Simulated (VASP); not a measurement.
Here is a VASP 6.6.1 calculation.

The input INCAR:

```
ALGO = Normal ; EDIFF = 1E-6
ENCUT = 600 ; GGA = PE
GGA_COMPAT = F ; ISIF = 2
ISMEAR = 0 ; LASPH = T
LCHARG = F ; LREAL = F
LWAVE = F ; NBANDS = 30
NELM = 120 ; PREC = Accurate
SIGMA = 0.1
```

Contents of KPOINTS:

```
k-points
0
Gamma
  12 12 4
```

File POSCAR:

```
Sr2TlO2
1.0
    4.1263019539      0.0000000000      0.0000000000
   -2.0631509770      3.5734823158      0.0000000000
    0.0000000000      0.0000000000      9.2198939390
Sr Tl O
2 1 2
Direct
    0.3333333333      0.6666666667      0.3559952590
    0.6666666667      0.3333333333      0.6440047410
    0.0000000000      0.0000000000      0.0000000000
    0.3333333333      0.6666666667      0.6270988820
    0.6666666667      0.3333333333      0.3729011180
```

Potentials or basis: VASP PAW PBE potentials, release 64 (Sr_sv, Tl_d, O).

Command:

```console
$ cat potpaw_PBE.64/Sr_sv/POTCAR potpaw_PBE.64/Tl_d/POTCAR potpaw_PBE.64/O/POTCAR > POTCAR
$ mpirun -np 1 vasp_std > vasp.out
```

Problem. Estimate the pressure.

Solution. 0.3 GPa.

Problem. What does it give for the band gap on the k mesh?

Solution. Zero (an odd number of electrons rules out a gap without spin polarisation).

Problem. What does it give for the largest force?

Solution. 0.049 eV/Å.

Stress tensor (GPa, compression positive):
```
0.36 0.00 0.00
0.00 0.36 0.00
0.00 0.00 0.14
```

Caveat: spin-orbit coupling is left out, which moves the levels of the heavy elements.

Run time: the PBE single point behind this (5 atoms in its input) took 2.9 min of wall time on one MPI rank of Intel Xeon 6975P-C (Granite Rapids). The host was shared with other jobs.
